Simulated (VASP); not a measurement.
# I: single point with PBE

The system is I.

```
I
1.0
     0.00000    3.90508    3.90508
     3.90508    0.00000    3.90508
     3.90508    3.90508    0.00000
I
1
Direct
  0.50000 0.50000 0.50000
```

| Property | Result |
| --- | --- |
| Program | VASP 6.6.1 |
| Task | single point |
| Functional | PBE |
| Potentials or basis | VASP PAW PBE potentials, release 64 (I) |
| Cutoff | 400 eV |
| k mesh | 6 × 6 × 6 |
| Occupations | gaussian, width 0.1 eV |
| Spin | collinear spin |
| Starting moments | [1.0] μB |
| Dipole correction | no |
| Further INCAR settings | ALGO = Normal; EDIFF = 1e-06; NBANDS = 14 |

```json
{
  "Pressure": "-0.4 GPa",
  "Band gap on the k mesh": "zero (filled and empty bands overlap)",
  "Net moment": "1.00 μB per cell",
  "Site moments": "I +0.59 μB",
  "Valence electrons inside the program's atomic spheres": "I 4.16"
}
```

Levels at points of the mesh, in eV from the Fermi level:
Spin up:
| k point | band 2 | band 3 | band 4 | band 5 | band 6 | band 7 |
| --- | --- | --- | --- | --- | --- | --- |
| (0.00, 0.00, 0.00) | -0.54 | -0.54 | -0.54 | 4.88 | 8.71 | 8.71 |
| (0.50, 0.00, 0.00) | -0.97 | -0.60 | -0.60 | 6.36 | 7.72 | 8.53 |
| (0.50, 0.50, 0.00) | -0.94 | -0.69 | -0.69 | 6.51 | 7.24 | 8.43 |
Spin down:
```tsv
k point	band 1	band 2	band 3	band 4	band 5	band 6	band 7	band 8
(0.00, 0.00, 0.00)	-10.45	0.11	0.11	0.11	5.10	9.05	9.05	9.05
(0.50, 0.00, 0.00)	-10.42	-0.36	0.06	0.06	6.61	8.00	8.86	8.86
(0.50, 0.50, 0.00)	-10.41	-0.32	-0.05	-0.05	6.78	7.54	8.71	10.83
```

Wall time 29 s on 1 thread of Intel Xeon 8259CL (shared host), peak memory 0.23 GiB.

Caveat: spin-orbit coupling is left out, which moves the levels of the heavy elements.
